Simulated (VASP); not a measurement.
Wanted: the native input for a VASP 6.6.1 run.

- Task: electric field gradients
- Functional: PBEsol
- Potentials or basis: VASP PAW PBE potentials, release 64 (V_sv, Mg, O)
- Cutoff: 520 eV
- k mesh: 8 × 8 × 3
- Occupations: fermi-dirac, width 0.02 eV
- Spin: collinear spin, antiferromagnetic start
- Starting moments: [-1.5, 1.5, 0.0, 0.0, 0.0, 0.0, 0.0] μB
- Hubbard terms: V d U = 3.25 eV
- Dipole correction: no
- Further INCAR settings: ALGO = Normal; EDIFF = 1e-08; NBANDS = 39

The structure of MgV2O4 lies in POSCAR:

```
MgV2O4
1.0
    3.0471975869      0.0000000000      0.0000000000
    1.4957132229      2.6741480548      0.0000000000
    0.6128697741      1.2534349593     10.1960640315
V Mg O
2 1 4
Direct
    0.1333512476      0.9518405333      0.9939211295
    0.4337324064      0.9835939155      0.5072184320
    0.4838938432      0.1826275885      0.2434624301
    0.8122207893      0.5699405702      0.1287636838
    0.1408408632      0.7737765277      0.3644317385
    0.4611593124      0.3141457511      0.9203440708
    0.7646615279      0.2790681138      0.5793995253
```

The input as run:

INCAR

```
PREC = Accurate
ENCUT = 520
EDIFF = 1E-8
ISMEAR = -1
SIGMA = 0.02
LREAL = F
LASPH = T
NELM = 150
ALGO = Normal
ISIF = 2
LWAVE = F
LCHARG = F
ISPIN = 2
MAGMOM = -1.5 1.5 0 0 0 0 0
LORBIT = 11
LMAXMIX = 4
LDAU = T
LDAUTYPE = 2
LDAUL = 2 -1 -1
LDAUU = 3.25 0 0
LDAUJ = 0 0 0
LDAUPRINT = 1
GGA = PS
LEFG = T
NBANDS = 39
KPAR = 4
```

KPOINTS

```
regular mesh
0
Gamma
  8 8 3
```

Potentials or basis: VASP PAW PBE potentials, release 64 (V_sv, Mg, O).

Launch:

```sh
$ cat potpaw_PBE.64/V_sv/POTCAR potpaw_PBE.64/Mg/POTCAR potpaw_PBE.64/O/POTCAR > POTCAR
$ mpirun -np 4 vasp_std > vasp.out
```

It gave:

- Pressure: -1.2 GPa
- Largest force: 0.338 eV/Å
- Band gap on the k mesh: 1.42 eV
- Net moment: 0.00 μB per cell
- Site moments: V -1.93, +1.93; Mg +0.00; O -0.00, +0.04, -0.05 (each value once) μB
- Largest electric field gradient by atom: V +78.1, +68.0; Mg +3.1; O +7.6, +24.4, -12.4, -17.7 V/Å²
- Valence electrons inside the program's atomic spheres: V 11.43, 11.45; Mg 0.38; O 5.03, 5.01, 5.05 (each value once)

Caveat: without QUAD_EFG the Cq values of the log hold for a quadrupole moment of 1 mb, not for the nuclei; the PAW data sets were made with another functional, which shifts forces and pressure a little.

Wall time 9.5 min on 4 MPI ranks on Intel(R) Xeon(R) Platinum 8259CL CPU @ 2.50GHz (Skylake/Cascade Lake), with other jobs on the host, peak memory 0.57 GiB a rank.
